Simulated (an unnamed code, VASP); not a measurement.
**CrCoC6N6: VASP beside the unnamed code**

The input INCAR:

```
SYSTEM = CrCoC6N6
ALGO     = Normal         ! electronic algorithm
EDIFF    = 1E-6           ! SCF threshold, eV
ENCUT    = 520            ! plane-wave cutoff, eV
GGA      = PE             ! functional
ISIF     = 2              ! what is computed and relaxed
ISMEAR   = 0              ! smearing method
ISPIN    = 2              ! spin polarisation
LASPH    = .True.         ! aspherical terms in the spheres
LCHARG   = .False.        ! write CHGCAR
LMAXMIX  = 4              ! l up to which the mixer works
LORBIT   = 11             ! projections on sites
LREAL    = .False.        ! projectors in reciprocal space
LWAVE    = .False.        ! write WAVECAR
MAGMOM   = 3 3 0 0 0 0 0 0 0 0 0 0 0 0 ! initial moments
NBANDS   = 54             ! bands
NELM     = 150            ! most SCF steps
PREC     = Accurate       ! precision mode
SIGMA    = 0.1            ! smearing width, eV
```

File KPOINTS:

```
k-points
0
Gamma
  4 4 4
  0 0 0
```

File POSCAR:

```
CrCoC6N6
1.0
    0.0000000000      5.1170000000      5.1170000000
    5.1170000000      0.0000000000      5.1170000000
    5.1170000000      5.1170000000      0.0000000000
Cr Co C N
1 1 6 6
Direct
    0.5000000000      0.5000000000      0.5000000000
    0.0000000000      0.0000000000      0.0000000000
    0.8126832100      0.1873167900      0.1873167900
    0.1873167900      0.8126832100      0.1873167900
    0.1873167900      0.1873167900      0.8126832100
    0.1873167900      0.8126832100      0.8126832100
    0.8126832100      0.1873167900      0.8126832100
    0.8126832100      0.8126832100      0.1873167900
    0.6983584100      0.3016415900      0.3016415900
    0.3016415900      0.6983584100      0.3016415900
    0.3016415900      0.3016415900      0.6983584100
    0.3016415900      0.6983584100      0.6983584100
    0.6983584100      0.3016415900      0.6983584100
    0.6983584100      0.6983584100      0.3016415900
```

Input for the unnamed code:

```yaml
crystal:
  lattice:
    - [0.0, 5.117, 5.117]
    - [5.117, 0.0, 5.117]
    - [5.117, 5.117, 0.0]
  atoms:
    - { symbol: Cr, position: [0.5, 0.5, 0.5], spin: 3.0 }
    - { symbol: Co, position: [0.0, 0.0, 0.0], spin: 3.0 }
    - { symbol: C, position: [0.81268321, 0.18731679, 0.18731679] }
    - { symbol: C, position: [0.18731679, 0.81268321, 0.18731679] }
    - { symbol: C, position: [0.18731679, 0.18731679, 0.81268321] }
    - { symbol: C, position: [0.18731679, 0.81268321, 0.81268321] }
    - { symbol: C, position: [0.81268321, 0.18731679, 0.81268321] }
    - { symbol: C, position: [0.81268321, 0.81268321, 0.18731679] }
    - { symbol: "N", position: [0.69835841, 0.30164159, 0.30164159] }
    - { symbol: "N", position: [0.30164159, 0.69835841, 0.30164159] }
    - { symbol: "N", position: [0.30164159, 0.30164159, 0.69835841] }
    - { symbol: "N", position: [0.30164159, 0.69835841, 0.69835841] }
    - { symbol: "N", position: [0.69835841, 0.30164159, 0.69835841] }
    - { symbol: "N", position: [0.69835841, 0.69835841, 0.30164159] }
basis:
  ecutwfc: 420
kpoints:
  mp_grid: { grid: [4, 4, 4] }
hamiltonian:
  xc: pbe
scf:
  occupations: { method: gaussian, width: 0.1 }
  lower_state_search: "off"
output:
  forces: true
  stress: true
  eigenvalues: true
  populations: true
magnetization:
  spin_polarized: true
```

Alike in both runs: task single point; functional PBE; k mesh 4 × 4 × 4; occupations gaussian, width 0.1 eV; collinear spin.

|  | VASP | unnamed code |
| --- | --- | --- |
| version | VASP 6.6.1 | unnamed code |
| potentials or method | VASP PAW PBE potentials, release 64 (Cr_pv, Co, C, N) | scalar-relativistic, plane waves, PAW |
| plane-wave cutoff (eV) | 520 | 420 |
| valence electrons in the cell | 75 | 85 |

```tsv
	VASP	unnamed code	unnamed code less VASP
gap on the k mesh at the Fermi level (eV)	2.28	2.27	-0.007
least direct gap on the mesh (eV)	2.28	2.27	-0.007
pressure (GPa)	-3.3	-3.7	-0.38
rms of the force components (eV/Å)	0.167	0.080	-0.0868
net moment per atom (μB)	0.21	0.21	0.000
size of the moment on the site where the two differ most (μB)	2.67	2.30	-0.380
```

Site moments also hang on the region over which each program counts them. Atom by atom the forces differ by 0.204 eV/Å (rms over components). One of these differences is far larger than is usual between the two programs; its cause wasn't traced. The functional is the same, so the differences come from potentials, cutoffs and numerics. VASP's potentials hold 75 valence electrons a cell and the unnamed code's 85, so a difference there can come from the potentials and not from the codes.

Noted on VASP's run: the standard files for N, O and F lose accuracy on very short bonds.

Run times:

- unnamed code: 22 s of wall time on 1 thread of an Intel Xeon Platinum 8488C (Sapphire Rapids), started by `dft run input.yaml --threads 1 --pin off --max-ram 2560MiB --backend cpu --events-out ev --progress --plain --runs-dir out`.

Each time is that of a single run on a shared host, so it is rough. A run may also have computed things that aren't shown. The unnamed code was a development build.
